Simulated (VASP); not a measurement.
Runs of VASP 6.6.1 on Fe. The structure is that of space group P6_3/mmc (No. 194), or close to it. The cells are those of the table. 

```csv
task,potentials or basis,cell,second run,gap on the mesh (eV),pressure (GPa)
single point,"VASP PAW PBE potentials, release 64 (Fe)","a = 2.507, b = 2.507, c = 3.842 Å, angles 90.0, 90.0, 120.0°, 2 atoms",-,none,-6.7
single point,"VASP PAW PBE potentials, release 64 (Fe)","a = 2.482, b = 2.482, c = 3.917 Å, angles 90.0, 90.0, 120.0°, 2 atoms",-,none,-6.9
electric field gradients,"VASP PAW PBE potentials, release 64 (Fe)","a = 2.401, b = 2.401, c = 3.790 Å, angles 90.0, 90.0, 120.0°, 2 atoms",-,none,25.1
electric field gradients,"VASP PAW PBE potentials, release 64 (Fe_sv)","a = 2.384, b = 2.384, c = 3.764 Å, angles 90.0, 90.0, 120.0°, 2 atoms",valence_matched,none,(a)
electric field gradients,"VASP PAW PBE potentials, release 64 (Fe)","a = 2.434, b = 2.434, c = 3.919 Å, angles 90.0, 90.0, 120.0°, 2 atoms",-,none,(b)
single point,"VASP PAW PBE potentials, release 64 (Fe)","a = 2.426, b = 2.426, c = 3.829 Å, angles 90.0, 90.0, 120.0°, 2 atoms",-,none,13.6
electric field gradients,"VASP PAW PBE potentials, release 64 (Fe)","a = 2.442, b = 2.442, c = 3.855 Å, angles 90.0, 90.0, 120.0°, 2 atoms",-,none,6.9
electric field gradients,"VASP PAW PBE potentials, release 64 (Fe)","a = 2.410, b = 2.410, c = 3.842 Å, angles 90.0, 90.0, 120.0°, 2 atoms",-,none,17.1
```

Alike in all rows: level PBE; no spin polarisation; k mesh 17 × 17 × 10; cutoff (eV) 520; smearing fermi-dirac 0.08 eV.

Problem. Estimate the missing entries.

Solution. (a) 30.4; (b) 3.8.

Caveats: the run has no spin polarisation.

A gap of «none» marks levels without a gap at the run's occupations.

The runs don't all hold the same shells in valence.

Cost: 8 timed runs behind this (inputs of 2 atoms) took 28 to 65 s of wall time each (median 42 s), on one MPI rank of various AMD EPYC and Intel Xeon processors. Launch command: `mpirun -np 1 vasp_std > vasp.out`. The hosts were shared with other jobs, which can slow a run.
